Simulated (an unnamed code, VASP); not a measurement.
CaO: VASP beside the unnamed code

```xyz
2
Lattice="0.0000 2.3975 2.3975 2.3975 0.0000 2.3975 2.3975 2.3975 0.0000" Properties=species:S:1:pos:R:3 pbc="T T T"
Ca    0.0000    0.0000    0.0000
O     2.3975    2.3975    2.3975
```

Alike in both runs: task single point; functional HF; k mesh 4 × 4 × 4; no spin polarisation.

```csv
,VASP,unnamed code
version,VASP 6.6.1,unnamed code
potentials or method,"VASP PAW PBE potentials, release 64 (Ca_sv, O)",plane waves
plane-wave cutoff (eV),520,420
occupations,"gaussian, width 0.01 eV",fixed
valence electrons in the cell,16,16
```

|  | VASP | unnamed code | unnamed code less VASP |
| --- | --- | --- | --- |
| gap on the k mesh at the Fermi level (eV) | 14.07 | 13.99 | -0.080 |
| pressure (GPa) | 5.5 | 4.9 | -0.59 |

VASP's potentials were made for PBE, not for HF. The unnamed code's warnings: stress exchange threshold loose, stress scf threshold loose.

The k mesh is coarse, so the values compare programs but aren't converged.

Run times:

|  | VASP | unnamed code |
| --- | --- | --- |
| wall time | not given | 4.7 s |
| run on | 1 core | 4 threads |
| processor | Intel Xeon Platinum 8488C (Sapphire Rapids) | Arm Neoverse N1 |
| launch command | `mpirun -np 1 vasp_std > vasp.out` | `dft run input.yaml --threads 4 --pin off --max-ram 3686MiB --backend cpu --events-out ev --progress --plain --runs-dir out` |

Each run was timed once on a shared host, so it is rough. A time includes anything else that the run computed. The unnamed code was a development build. These times show the scale of the cost.
